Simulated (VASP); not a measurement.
# Sr2ReNiN6 (I4/m) in VASP: settings compared

Sr2ReNiN6 is run at these levels: PBE, LDA; tasks: single point.

Everything below comes from runs of VASP 6.6.1. Logs are shortened: lines on timing, memory, paths and dates and some standing lists are left out, and cuts for length are marked.

### 1 The cell of the first run

Symmetry: I4/m, No. 87, tetragonal system. Conventional cell: a = 5.652 Å, b = 5.652 Å, c = 8.071 Å, α = 90.00°, β = 90.00°, γ = 90.00°. Within 2.6 Å of Re (site symmetry 4/m) lie 6 N at 1.96 Å. Ni (site symmetry 4/m) has 6 N at 2.07 to 2.08 Å within 2.7 Å. Within 2.8 Å of N (site symmetry m) lie 1 Re at 1.96 Å and 1 Ni at 2.07 Å and 2 Sr at 2.68 Å and 4 N at 2.77 Å. N (site symmetry 4) has 1 Re at 1.96 Å and 1 Ni at 2.08 Å within 2.6 Å. Within 3.5 Å of Sr (site symmetry -4) lie 12 N at 2.68 to 3.01 Å and 4 Re at 3.47 Å and 4 Ni at 3.47 Å.

### 2 Single point, PBE

INCAR

```
SYSTEM = Sr2ReNiN6
PREC = Accurate ; ENCUT = 520
EDIFF = 1E-6 ; ISMEAR = 0
SIGMA = 0.02 ; LREAL = .False.
LASPH = .True. ; NELM = 60
ALGO = Normal ; ISIF = 2
LWAVE = .False. ; LCHARG = .True.
GGA = PE ; LELF = .True.
LVHAR = .True. ; NELECT = 69.0
NBANDS = 44
```

KPOINTS

```
Automatic mesh
0
Gamma
  5 5 5
  0 0 0
```

POSCAR

```
Sr2ReNiN6
1.0
    0.0000000000      5.6524900000      0.0000000000
    5.6524900000      0.0000000000      0.0000000000
    2.8262450000      2.8262450000     -4.0355490000
Re Ni N Sr
1 1 6 2
Direct
    0.5000000000      0.5000000000      0.0000000000
    0.0000000000      0.0000000000      0.0000000000
    0.2277000000      0.2861000000      0.0000000000
    0.2861000000      0.7723000000      0.0000000000
    0.7723000000      0.7139000000      0.0000000000
    0.7139000000      0.2277000000      0.0000000000
    0.2571000000      0.2571000000      0.4858000000
    0.7429000000      0.7429000000      0.5142000000
    0.7500000000      0.2500000000      0.5000000000
    0.2500000000      0.7500000000      0.5000000000
```

Potentials or basis: VASP PAW PBE potentials, release 64 (Re, Ni, N, Sr_sv).

Command:

```
> cat potpaw_PBE.64/Re/POTCAR potpaw_PBE.64/Ni/POTCAR potpaw_PBE.64/N/POTCAR potpaw_PBE.64/Sr_sv/POTCAR > POTCAR
> mpirun -np 1 vasp_std > vasp.out
```

OUTCAR:

```text
SYSTEM = Sr2ReNiN6
   PREC = Accurate
   ENCUT = 520
   EDIFF = 1E-6
   ISMEAR = 0
   LREAL = .False.
   LASPH = .True.
   NELM = 60
   ISIF = 2
   GGA = PE
   NELECT = 69.0

 ion  position               nearest neighbor table
   1  0.500  0.500  0.000-   3 1.96   4 1.96   5 1.96   6 1.96   7 1.96   8 1.96  10 3.47   9 3.47
                             9 3.47  10 3.47   9 3.47  10 3.47  10 3.47   9 3.47
   2  0.000  0.000  0.000-   3 2.07   4 2.07   5 2.07   6 2.07   8 2.08   7 2.08   9 3.47   9 3.47
                            10 3.47  10 3.47   9 3.47  10 3.47   9 3.47  10 3.47
   3  0.228  0.286  0.000-   1 1.96   2 2.07   9 2.68  10 2.68   9 3.01  10 3.01
   4  0.286  0.772  0.000-   1 1.96   2 2.07  10 2.68   9 2.68  10 3.01   9 3.01
   5  0.772  0.714  0.000-   1 1.96   2 2.07   9 2.68  10 2.68   9 3.01  10 3.01
   6  0.714  0.228  0.000-   1 1.96   2 2.07  10 2.68   9 2.68  10 3.01   9 3.01
   7  0.257  0.257  0.486-   1 1.96   2 2.08   9 2.83  10 2.83  10 2.83   9 2.83
   8  0.743  0.743  0.514-   1 1.96   2 2.08  10 2.83   9 2.83  10 2.83   9 2.83
   9  0.750  0.250  0.500-   4 2.68   6 2.68   3 2.68   5 2.68   8 2.83   7 2.83   7 2.83   8 2.83
                             6 3.01   5 3.01   4 3.01   3 3.01   1 3.47   2 3.47   1 3.47   1 3.47
  10  0.250  0.750  0.500-   3 2.68   5 2.68   4 2.68   6 2.68   8 2.83   7 2.83   7 2.83   8 2.83
                             3 3.01   5 3.01   4 3.01   6 3.01   1 3.47   2 3.47   2 3.47   1 3.47

  LATTYP: Found a body centered tetragonal cell.
 ALAT       =     5.6524900000
 C/A-ratio  =     1.4278836407

  Lattice vectors:

 A1 = (  -2.8262450000,   2.8262450000,   4.0355490000)
 A2 = (   2.8262450000,  -2.8262450000,   4.0355490000)
 A3 = (   2.8262450000,   2.8262450000,  -4.0355490000)

Analysis of symmetry for initial positions (statically):
=====================================================================
 Subroutine PRICEL returns:
 Original cell was already a primitive cell.

 Routine SETGRP: Setting up the symmetry group for a
 body centered tetragonal supercell.

 Subroutine GETGRP returns: Found  8 space group operations
 (whereof  8 operations were pure point group operations)
 out of a pool of 16 trial point group operations.

The static configuration has the point symmetry C_4h.

Analysis of symmetry for dynamics (positions and initial velocities):
=====================================================================
 Subroutine PRICEL returns:
 Original cell was already a primitive cell.

 Routine SETGRP: Setting up the symmetry group for a
 body centered tetragonal supercell.

 Subroutine GETGRP returns: Found  8 space group operations
[... 128 lines left out ...]
   EMIN   =  10.00;   EMAX   =-10.00  energy-range for DOS
   EFERMI =   0.00;   METHOD = LEGACY
   ISMEAR =     0;   SIGMA  =   0.02  broadening in eV -4-tet -1-fermi 0-gaus
   EFERMI_NEDOS =   21; number of points for ismear=-14 and -15
   IALGO  =     38    algorithm
   IMIX   =      4    mixing-type and parameters
     AMIX     =   0.40;   BMIX     =  1.00
     AMIX_MAG =   1.60;   BMIX_MAG =  1.00
  volume/ion in A,a.u.               =      12.89        87.01
  Fermi-wavevector in a.u.,A,eV,Ry     =   1.329119  2.511670 24.035462  1.766557
  Thomas-Fermi vector in A             =   2.458305
   LORBIT       =      0    0 simple, 1 ext, 2 COOP (PROOUT), +10 PAW based schemes
   GGA     = PE    functional components
   LHFCALC =     F    Hartree Fock is set to
   AEXX    =    0.0000 exact exchange contribution
   IVDW    =     0    specifies the selected vdW correction
   LEPSILON=     F    determine dielectric tensor
   LRPA    =     F    only Hartree local field effects (RPA)
 non-spin polarized calculation
 Gauss-broadening in eV      SIGMA  =   0.02
  energy-cutoff  :      520.00
  volume of cell :      128.94
 maximum number of plane-waves:      3507
 NGX is ok and might be reduce to    42
   NGX = 21   NGY = 21   NGZ = 21

 number of electron      68.9999981 magnetization

 Free energy of the ion-electron system (eV)
  ---------------------------------------------------
  ext. energy  EPLUGINS =         0.00000000
  ---------------------------------------------------
  free energy    TOTEN  =       -59.70863838 eV

  energy without entropy =      -59.70800837  energy(sigma->0) =      -59.70832338

 E-fermi :   4.6481     XC(G=0): -11.3430

 val. band max:        4.6336661232   @ k =   0.2000   0.2000  -0.0000
 cond. band min:       4.6816513268   @ k =  -0.2000  -0.4000   0.2000
 fundamental gap:      0.0479852036
 Fermi energy:         4.6480702165

 k-point     1 :       0.0000    0.0000    0.0000
  band No.  band energies     occupation
      1     -29.8169      2.00000
      2     -29.7736      2.00000
      3     -12.0833      2.00000
      4     -12.0520      2.00000
      5     -12.0520      2.00000
      6     -11.8495      2.00000
[... 976 lines left out ...]
     43      10.7354      0.00000
     44      11.2155      0.00000

------------------------ aborting loop because EDIFF is reached ----------------------------------------

  FORCE on cell =-STRESS in cart. coord.  units (eV):
  Direction    XX          YY          ZZ          XY          YZ          ZX
  --------------------------------------------------------------------------------------
  -------------------------------------------------------------------------------------
  Total       13.0206941     13.0206941     12.6952151      0.0000009     -0.0000000     -0.0000000
  in kB      161.7940283    161.7940283    157.7496540      0.0000108     -0.0000000     -0.0000000
  external PRESSURE =     160.4459036 kB  Pullay stress =       0.0000000 kB

 VOLUME and BASIS-vectors are now :
 -----------------------------------------------------------------------------
  energy-cutoff  :      520.00
  volume of cell :      128.94
      direct lattice vectors                 reciprocal lattice vectors
     0.000000000  5.652490000  0.000000000     0.000000000  0.176913183  0.123898880
     5.652490000  0.000000000  0.000000000     0.176913183  0.000000000  0.123898880
     2.826245000  2.826245000 -4.035549000     0.000000000  0.000000000 -0.247797759

 POSITION                                       TOTAL-FORCE (eV/Angst)
 -----------------------------------------------------------------------------------
      2.82625      2.82625      0.00000         0.000000      0.000000      0.000000
      0.00000      0.00000      0.00000         0.000000      0.000000      0.000000
      1.61718      1.28707      0.00000        -0.735089     -0.997073      0.000000
      4.36542      1.61718      0.00000         0.997073     -0.735089     -0.000000
      4.03531      4.36542      0.00000         0.735089      0.997073      0.000000
      1.28707      4.03531      0.00000        -0.997073      0.735089     -0.000000
      2.82625      2.82625     -1.96047         0.000000      0.000000     -1.392493
      5.65249      5.65249     -2.07508         0.000000      0.000000      1.392493
      2.82625      5.65249     -2.01777         0.000000      0.000000     -0.000000
      5.65249      2.82625     -2.01777         0.000000      0.000000      0.000000
 -----------------------------------------------------------------------------------
    total drift:                                0.000000      0.000000     -0.000000

  FREE ENERGIE OF THE ION-ELECTRON SYSTEM (eV)
  ---------------------------------------------------
  free  energy   TOTEN  =       -59.7086383807 eV

  energy  without entropy=      -59.7080083735  energy(sigma->0) =      -59.70832338
```

OSZICAR:

```text
N       E                     dE             d eps       ncg     rms          rms(c)
DAV:   1     0.552057510897E+03    0.55206E+03   -0.33617E+04  2788   0.165E+03
DAV:   2    -0.116742308927E+02   -0.56373E+03   -0.53216E+03  2928   0.461E+02
[... 23 lines left out ...]
DAV:  26    -0.597086488956E+02    0.89923E-05   -0.49828E-05  3096   0.816E-02    0.595E-02
DAV:  27    -0.597086568936E+02   -0.79980E-05   -0.99414E-05  2344   0.140E-01    0.534E-02
DAV:  28    -0.597086460270E+02    0.10867E-04   -0.10990E-05  2464   0.406E-02    0.334E-02
DAV:  29    -0.597086413142E+02    0.47128E-05   -0.17382E-06  1288   0.263E-02    0.206E-02
DAV:  30    -0.597086383087E+02    0.30054E-05   -0.74107E-06  2240   0.377E-02    0.515E-03
DAV:  31    -0.597086383807E+02   -0.71997E-07   -0.12766E-06  1228   0.144E-02
   1 F= -.59708638E+02 E0= -.59708323E+02  d E =-.630007E-03
```

stdout:

```text
POSCAR found type information on POSCAR ReNiN Sr
 POSCAR found :  4 types and      10 ions
 scaLAPACK will be used
 LDA part: xc-table for (Slater+PW92), standard interpolation
 POSCAR, INCAR and KPOINTS ok, starting setup
 FFT: planning ... GRIDC
 FFT: planning ... GRID_SOFT
 FFT: planning ... GRID
 WAVECAR not read
 entering main loop
 the old and the new charge density differ
 old charge density:    67.00000 new   69.00000
    0.779E+01
```

Run time: 11 min. Hardware: 1 thread of Intel Xeon 8259CL, shared host; peak memory 0.31 GiB.

Results:

```
Free energy   : -59.7086 eV
Largest force : 1.392 eV/Å
```

Forces in eV/Å, atoms in the order of the input:
```
Re   0.000  0.000  0.000
Ni   0.000  0.000  0.000
N   -0.735 -0.997  0.000
N    0.997 -0.735  0.000
N    0.735  0.997  0.000
N   -0.997  0.735  0.000
N    0.000  0.000 -1.392
N    0.000  0.000  1.392
Sr   0.000  0.000  0.000
Sr   0.000  0.000  0.000
```

Caveat: the cell carries a net charge on a neutralising background, which shifts energy and pressure; the cell is charged against a uniform background, so pressure and absolute levels hang on convention; spin-orbit coupling is left out, which moves the levels of the heavy elements; the run has no spin polarisation; forces of over 1 eV/Å act on the atoms, so gaps and moduli don't describe the material at rest. Spin polarisation is off, so any magnetic state and its effect on volume and gap are missing.

(Part 1 of 2 ends here.)
